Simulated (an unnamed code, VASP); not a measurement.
## Be2P: VASP beside the unnamed code

```
Be P
1.0
     3.41598   -0.00287    0.07222
    -1.71047    2.93841    0.01376
     0.17921    0.14289    8.38233
Be P
4 2
Direct
  0.00718 0.98131 0.39227
  0.01050 0.00201 0.88123
  0.99526 0.00728 0.11255
  0.98481 0.00377 0.61564
  0.33771 0.67113 0.49584
  0.33120 0.66784 0.00246
```

Change from the starting cell: cell x2, atoms moved at random (sigma 0.05 Å) and cell strained at random (1.5 %), then relaxed without symmetry.

Alike in both runs: task relaxation of cell and atoms; functional PBE; k mesh 6 × 6 × 4; occupations gaussian, width 0.2 eV; no spin polarisation.

```csv
,VASP,unnamed code
version,VASP 6.6.1,unnamed code
potentials or method,"VASP PAW PBE potentials, release 64 (Be, P)","scalar-relativistic, plane waves, PAW"
plane-wave cutoff (eV),600,420
valence electrons in the cell,18,18
```

VASP gave:

```
gap on the k mesh at the Fermi level, each at its own relaxed structure (eV)  : none
relaxed volume (Å³/atom)                                                      : 11.59
relaxed length of the cell vector where the two differ most in proportion (Å) : 7.844
```

Question: What did the unnamed code give for the same quantities?

Answer: gap on the k mesh at the Fermi level, each at its own relaxed structure (eV): none; relaxed volume (Å³/atom): 12.63; relaxed length of the cell vector where the two differ most in proportion (Å): 7.681.

A gap of «none» marks a metal or a gap that the smearing closes. One of these differences is far larger than is usual between the two programs; its cause wasn't traced.

Noted on VASP's run: the volume moved by over 15 %.

Time and hardware:

- unnamed code: 129 s of wall time on 1 thread of an Arm Neoverse V2, started by `dft run input.yaml --threads 1 --pin off --max-ram 2048MiB --backend cpu --events-out ev --progress --plain --runs-dir out`.

Each time is that of a single run on a shared host, so it is rough. The unnamed code's time covers its whole relaxation, of 13 steps. The unnamed code was a development build.
